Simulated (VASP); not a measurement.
# AlAs (F-43m) in VASP: single point with PBE-based screened hybrid with 75 % exact exchange

Aim: the single point of AlAs with PBE-based screened hybrid with 75 % exact exchange.

Everything below comes from runs of VASP 6.6.1. Logs are shortened: lines on timing, memory, paths and dates and some standing lists are left out, and cuts for length are marked.

## 1. The cell of the first run

Symmetry: F-43m, No. 216, cubic system. The conventional cell has a = 5.678 Å, b = 5.678 Å, c = 5.678 Å, α = 90.00°, β = 90.00°, γ = 90.00°. Within 3.2 Å of Al (site symmetry -43m) lie 4 As at 2.46 Å. As (site symmetry -43m) has 4 Al at 2.46 Å within 3.2 Å.

## 2. Single point, PBE-based screened hybrid with 75 % exact exchange

POSCAR reads:

```
AlAs
1.0
    0.0000000000      2.8389251760      2.8389251760
    2.8389251760      0.0000000000      2.8389251760
    2.8389251760      2.8389251760      0.0000000000
Al As
1 1
Direct
    0.0000000000      0.0000000000      0.0000000000
    0.2500000000      0.2500000000      0.2500000000
```

INCAR.step1 reads:

```
SYSTEM = AlAs
PREC = Accurate ; ENCUT = 400
EDIFF = 1E-5 ; ISMEAR = 0
SIGMA = 0.01 ; LREAL = .False.
LASPH = .True. ; NELM = 120
ALGO = Normal ; ISIF = 2
LWAVE = .True. ; LCHARG = .False.
NBANDS = 16 ; GGA = PE
GGA_COMPAT = .False.
```

INCAR.step2 reads:

```
SYSTEM = AlAs
PREC = Accurate ; ENCUT = 400
EDIFF = 1E-6 ; ISMEAR = 0
SIGMA = 0.01 ; LREAL = .False.
LASPH = .True. ; NELM = 120
ALGO = Normal ; ISIF = 2
LWAVE = .False. ; LCHARG = .False.
GGA = PE ; LHFCALC = .True.
AEXX = 0.75 ; HFSCREEN = 0.1
PRECFOCK = Normal ; NBANDS = 16
ISTART = 1 ; GGA_COMPAT = .False.
```

KPOINTS reads:

```
regular mesh
0
Gamma
  4 4 4
  0 0 0
```

Potentials or basis: VASP PAW PBE potentials, release 64 (Al, As_d).

The run is started by

```sh
$ cat potpaw_PBE.64/Al/POTCAR potpaw_PBE.64/As_d/POTCAR > POTCAR
$ cp INCAR.step1 INCAR
$ mpirun -np 1 vasp_std > vasp.out
$ cp INCAR.step2 INCAR
$ mpirun -np 1 vasp_std > vasp.out
```

OUTCAR:

```text
SYSTEM = AlAs
   PREC = Accurate
   ENCUT = 400
   EDIFF = 1E-6
   ISMEAR = 0
   LREAL = .False.
   LASPH = .True.
   NELM = 120
   ISIF = 2
   GGA = PE
   LHFCALC = .True.
   AEXX = 0.75
   HFSCREEN = 0.1
   PRECFOCK = Normal
   ISTART = 1

 ion  position               nearest neighbor table
   1  0.000  0.000  0.000-   2 2.46   2 2.46   2 2.46   2 2.46
   2  0.250  0.250  0.250-   1 2.46   1 2.46   1 2.46   1 2.46

  LATTYP: Found a face centered cubic cell.
 ALAT       =     5.6778503520

  Lattice vectors:

 A1 = (   0.0000000000,   2.8389251760,   2.8389251760)
 A2 = (   2.8389251760,   0.0000000000,   2.8389251760)
 A3 = (   2.8389251760,   2.8389251760,   0.0000000000)

Analysis of symmetry for initial positions (statically):
=====================================================================
 Subroutine PRICEL returns:
 Original cell was already a primitive cell.

 Routine SETGRP: Setting up the symmetry group for a
 face centered cubic supercell.

 Subroutine GETGRP returns: Found 24 space group operations
 (whereof 24 operations were pure point group operations)
 out of a pool of 48 trial point group operations.

The static configuration has the point symmetry T_d .

Analysis of symmetry for dynamics (positions and initial velocities):
=====================================================================
 Subroutine PRICEL returns:
 Original cell was already a primitive cell.

 Routine SETGRP: Setting up the symmetry group for a
 face centered cubic supercell.

 Subroutine GETGRP returns: Found 24 space group operations
 (whereof 24 operations were pure point group operations)
 out of a pool of 48 trial point group operations.

The dynamic configuration has the point symmetry T_d .

 Subroutine INISYM returns: Found 24 space group operations
 (whereof 24 operations are pure point group operations),
 and found     1 'primitive' translations

----------------------------------------------------------------------------------------

                                     Primitive cell

  volume of cell :      45.7606

  direct lattice vectors                    reciprocal lattice vectors
     0.000000000  2.838925176  2.838925176    -0.176122993  0.176122993  0.176122993
     2.838925176  0.000000000  2.838925176     0.176122993 -0.176122993  0.176122993
     2.838925176  2.838925176  0.000000000     0.176122993  0.176122993 -0.176122993

  length of vectors
     4.014846486  4.014846486  4.014846486     0.305053973  0.305053973  0.305053973

  position of ions in fractional coordinates (direct lattice)
     0.000000000  0.000000000  0.000000000
     0.250000000  0.250000000  0.250000000

  ion indices of the primitive-cell ions
   primitive index   ion index
                 1           1
                 2           2

----------------------------------------------------------------------------------------

 KPOINTS: regular mesh

Automatic generation of k-mesh.
 Grid dimensions read from file:
 generate k-points for:    4    4    4

 Generating k-lattice:

  Cartesian coordinates                     Fractional coordinates (reciprocal lattice)
    -0.044030748  0.044030748  0.044030748     0.250000000  0.000000000  0.000000000
     0.044030748 -0.044030748  0.044030748     0.000000000  0.250000000  0.000000000
     0.044030748  0.044030748 -0.044030748     0.000000000  0.000000000  0.250000000

  Length of vectors
     0.076263493  0.076263493  0.076263493

  Shift w.r.t. Gamma in fractional coordinates (k-lattice)
     0.000000000  0.000000000  0.000000000

 Subroutine IBZKPT returns following result:
 ===========================================

 Found      8 irreducible k-points:

 Following reciprocal coordinates:
            Coordinates               Weight
  0.000000  0.000000  0.000000      1.000000
  0.250000  0.000000  0.000000      8.000000
  0.500000  0.000000  0.000000      4.000000
  0.250000  0.250000  0.000000      6.000000
  0.500000  0.250000  0.000000     24.000000
 -0.250000  0.250000  0.000000     12.000000
  0.500000  0.500000  0.000000      3.000000
 -0.250000  0.500000  0.250000      6.000000
   k-points           NKPTS =      8   k-points in BZ     NKDIM =     64   number of bands    NBANDS=     16
   number of dos      NEDOS =    301   number of ions     NIONS =      2
   total plane-waves  NPLWV =  21952
   dimension x,y,z NGX =    28 NGY =   28 NGZ =   28
   dimension x,y,z NGXF=    56 NGYF=   56 NGZF=   56
   ions per type =               1   1
   NGX,Y,Z   is equivalent  to a cutoff of  11.59, 11.59, 11.59 a.u.
   NGXF,Y,Z  is equivalent  to a cutoff of  23.19, 23.19, 23.19 a.u.
 SYSTEM =  AlAs
   PREC   = accura    normal or accurate (medium, high low for compatibility)
   ISTART =      1    job   : 0-new  1-cont  2-samecut
   ICHARG =      0    charge: 1-file 2-atom 10-const
   ISPIN  =      1    spin polarized calculation?
   LNONCOLLINEAR =      F non collinear calculations
   LSORBIT =      F    spin-orbit coupling
   LASPH  =      T    aspherical Exc in radial PAW
   ENCUT  =  400.0 eV  29.40 Ry    5.42 a.u.   6.55  6.55  6.55*2*pi/ulx,y,z
   NELM   =    120;   NELMIN=  2; NELMDL=  0     # of ELM steps
   EDIFF  = 0.1E-05   stopping-criterion for ELM
   LREAL  =      F    real-space projection
   EDIFFG = 0.1E-04   stopping-criterion for IOM
   NSW    =      0    number of steps for IOM
   IBRION =     -1    ionic relax: 0-MD 1-quasi-New 2-CG
   NFREE  =      0    steps in history (QN), initial steepest desc. (CG)
   ISIF   =      2    stress and relaxation
   ISYM   =      3    0-nonsym 1-usesym 2-fastsym
   POTIM  = 0.5000    time-step for ionic-motion
   TEBEG  =    0.0;   TEEND  =   0.0 temperature during run
   PSTRESS=    0.0 pullay stress
   NELECT =      18.0000    total number of electrons
   NUPDOWN=      -1.0000    fix difference up-down
   EMIN   =  10.00;   EMAX   =-10.00  energy-range for DOS
   EFERMI =   0.00;   METHOD = LEGACY
   ISMEAR =     0;   SIGMA  =   0.01  broadening in eV -4-tet -1-fermi 0-gaus
   EFERMI_NEDOS =   21; number of points for ismear=-14 and -15
   IALGO  =     38    algorithm
   IMIX   =      1    mixing-type and parameters
     AMIX     =   0.40;   BMIX     =  1.00
     AMIX_MAG =   1.60;   BMIX_MAG =  1.00
  volume/ion in A,a.u.               =      22.88       154.40
  Fermi-wavevector in a.u.,A,eV,Ry     =   1.199504  2.266734 19.576198  1.438810
  Thomas-Fermi vector in A             =   2.335365
   LORBIT       =      0    0 simple, 1 ext, 2 COOP (PROOUT), +10 PAW based schemes
   GGA     = PE    functional components
   LHFCALC =     T    Hartree Fock is set to
   PRECFOCK=normal    Normal, Fast or Accurate (Low or Medium for compatibility)
   ENCUT4O =  -1.0   cutoff for four orbital integrals eV
   NKREDX  =     1    reduce k-point grid by
   NKREDY  =     1    reduce k-point grid by
   NKREDZ  =     1    reduce k-point grid by
   AEXX    =    0.7500 exact exchange contribution
   HFSCREEN=    0.1000 screening length (either q_TF or 0.3 A-1)
   HFSCREENC=   0.1000 screening length for correlation (either q_TF or 0.3 A-1)
   ENCUTFOCK=  -1.0 apply spherical cutoff to Coloumb kernel
   IVDW    =     0    specifies the selected vdW correction
   LEPSILON=     F    determine dielectric tensor
   LRPA    =     F    only Hartree local field effects (RPA)
 non-spin polarized calculation
 Gauss-broadening in eV      SIGMA  =   0.01
  energy-cutoff  :      400.00
  volume of cell :       45.76
 maximum number of plane-waves:       869
 NGX is ok and might be reduce to    28

 number of electron      17.9999994 magnetization

 Free energy of the ion-electron system (eV)
  ---------------------------------------------------
  ext. energy  EPLUGINS =         0.00000000
  ---------------------------------------------------
  free energy    TOTEN  =       -16.30279500 eV

  energy without entropy =      -16.30279500  energy(sigma->0) =      -16.30279500

 E-fermi :   1.1951     XC(G=0):  -4.1071

 val. band max:        1.0342783499   @ k =   0.0000   0.0000   0.0000
 cond. band min:       5.5892224680   @ k =   0.5000   0.5000   0.0000
 fundamental gap:      4.5549441181
 Fermi energy:         1.1951027493

 k-point     1 :       0.0000    0.0000    0.0000
  band No.  band energies     occupation
      1     -43.9001      2.00000
      2     -43.9001      2.00000
      3     -43.9001      2.00000
      4     -43.8896      2.00000
      5     -43.8896      2.00000
      6     -14.4572      2.00000
      7       1.0343      2.00000
      8       1.0343      2.00000
      9       1.0343      2.00000
     10       6.6956      0.00000
     11       9.0795      0.00000
     12       9.0795      0.00000
     13       9.0795      0.00000
     14      13.6758      0.00000
     15      14.4994      0.00000
     16      14.4994      0.00000

 k-point     2 :       0.2500    0.0000    0.0000
  band No.  band energies     occupation
      1     -43.8998      2.00000
      2     -43.8997      2.00000
      3     -43.8997      2.00000
      4     -43.8894      2.00000
      5     -43.8894      2.00000
      6     -13.6673      2.00000
      7      -3.1867      2.00000
      8       0.4493      2.00000
      9       0.4493      2.00000
     10       7.1067      0.00000
     11       9.8222      0.00000
     12       9.8222      0.00000
     13      11.5439      0.00000
     14      13.5854      0.00000
     15      13.5854      0.00000
     16      14.4015      0.00000

 k-point     3 :       0.5000    0.0000    0.0000
  band No.  band energies     occupation
      1     -43.8995      2.00000
      2     -43.8994      2.00000
      3     -43.8994      2.00000
      4     -43.8892      2.00000
      5     -43.8892      2.00000
      6     -12.4756      2.00000
      7      -6.2802      2.00000
      8      -0.0157      2.00000
      9      -0.0157      2.00000
     10       6.4800      0.00000
     11       9.4777      0.00000
     12       9.4777      0.00000
     13      12.6988      0.00000
     14      16.7020      0.00000
     15      17.5708      0.00000
     16      17.5708      0.00000

 k-point     4 :       0.2500    0.2500    0.0000
  band No.  band energies     occupation
      1     -43.9001      2.00000
      2     -43.8994      2.00000
      3     -43.8994      2.00000
      4     -43.8895      2.00000
      5     -43.8893      2.00000
      6     -13.3916      2.00000
      7      -2.9438      2.00000
      8      -0.6276      2.00000
      9      -0.6276      2.00000
     10       6.8928      0.00000
     11       8.3428      0.00000
     12      12.1626      0.00000
     13      12.1626      0.00000
     14      12.6877      0.00000
     15      15.7901      0.00000
     16      17.7250      0.00000

 k-point     5 :       0.5000    0.2500    0.0000
  band No.  band energies     occupation
      1     -43.8999      2.00000
      2     -43.8990      2.00000
      3     -43.8990      2.00000
      4     -43.8893      2.00000
      5     -43.8891      2.00000
      6     -12.1469      2.00000
      7      -5.5982      2.00000
      8      -2.3189      2.00000
      9      -1.0011      2.00000
     10       6.8753      0.00000
     11       9.8943      0.00000
     12      11.5537      0.00000
     13      12.2031      0.00000
     14      16.0519      0.00000
     15      17.4050      0.00000
     16      18.4757      0.00000

 k-point     6 :      -0.2500    0.2500    0.0000
  band No.  band energies     occupation
      1     -43.8996      2.00000
      2     -43.8994      2.00000
      3     -43.8992      2.00000
      4     -43.8893      2.00000
      5     -43.8892      2.00000
      6     -12.5984      2.00000
      7      -4.8596      2.00000
      8      -2.5123      2.00000
      9      -0.0730      2.00000
     10       7.9510      0.00000
     11      10.6545      0.00000
     12      11.0935      0.00000
     13      11.3310      0.00000
     14      12.7561      0.00000
     15      16.1449      0.00000
     16      18.1885      0.00000

 k-point     7 :       0.5000    0.5000    0.0000
  band No.  band energies     occupation
      1     -43.9003      2.00000
      2     -43.8986      2.00000
      3     -43.8986      2.00000
      4     -43.8894      2.00000
      5     -43.8888      2.00000
      6     -11.6693      2.00000
      7      -6.1963      2.00000
      8      -1.7443      2.00000
      9      -1.7443      2.00000
     10       5.5892      0.00000
     11       6.4205      0.00000
     12      16.4673      0.00000
     13      16.4673      0.00000
     14      17.6633      0.00000
     15      18.6526      0.00000
     16      18.6526      0.00000

 k-point     8 :      -0.2500    0.5000    0.2500
  band No.  band energies     occupation
      1     -43.8998      2.00000
      2     -43.8993      2.00000
      3     -43.8986      2.00000
      4     -43.8893      2.00000
      5     -43.8891      2.00000
      6     -11.6260      2.00000
      7      -5.7596      2.00000
      8      -2.9326      2.00000
      9      -2.4029      2.00000
     10       8.8185      0.00000
     11      10.6271      0.00000
     12      10.8178      0.00000
     13      10.9208      0.00000
     14      16.7116      0.00000
     15      18.5379      0.00000
     16      18.6453      0.00000

------------------------ aborting loop because EDIFF is reached ----------------------------------------

  FORCE on cell =-STRESS in cart. coord.  units (eV):
  Direction    XX          YY          ZZ          XY          YZ          ZX
  --------------------------------------------------------------------------------------
  -------------------------------------------------------------------------------------
  Total       -1.0272113     -1.0272113     -1.0272113      0.0000000      0.0000000      0.0000000
  in kB      -35.9648751    -35.9648751    -35.9648751      0.0000000      0.0000000      0.0000000
  external PRESSURE =     -35.9648751 kB  Pullay stress =       0.0000000 kB

 VOLUME and BASIS-vectors are now :
 -----------------------------------------------------------------------------
  energy-cutoff  :      400.00
  volume of cell :       45.76
      direct lattice vectors                 reciprocal lattice vectors
     0.000000000  2.838925176  2.838925176    -0.176122993  0.176122993  0.176122993
     2.838925176  0.000000000  2.838925176     0.176122993 -0.176122993  0.176122993
     2.838925176  2.838925176  0.000000000     0.176122993  0.176122993 -0.176122993

 POSITION                                       TOTAL-FORCE (eV/Angst)
 -----------------------------------------------------------------------------------
      0.00000      0.00000      0.00000         0.000000      0.000000     -0.000000
      1.41946      1.41946      1.41946        -0.000000     -0.000000      0.000000
 -----------------------------------------------------------------------------------
    total drift:                               -0.000002     -0.000026     -0.000012

  FREE ENERGIE OF THE ION-ELECTRON SYSTEM (eV)
  ---------------------------------------------------
  free  energy   TOTEN  =       -16.3027949983 eV

  energy  without entropy=      -16.3027949983  energy(sigma->0) =      -16.30279500
```

Wall time 5.2 min (1 thread of AMD EPYC 7R13 (Zen 3), shared host); peak memory 0.22 GiB.

What came out:

- Free energy: -16.3028 eV
- Pressure: -3.6 GPa
- Band gap on the k mesh: 4.55 eV (least direct gap 5.66 eV)

Caveat: the k points lie up to 0.48 Å⁻¹ apart; the PAW data sets were made with another functional, which shifts forces and pressure a little. A k mesh can miss the band edges.
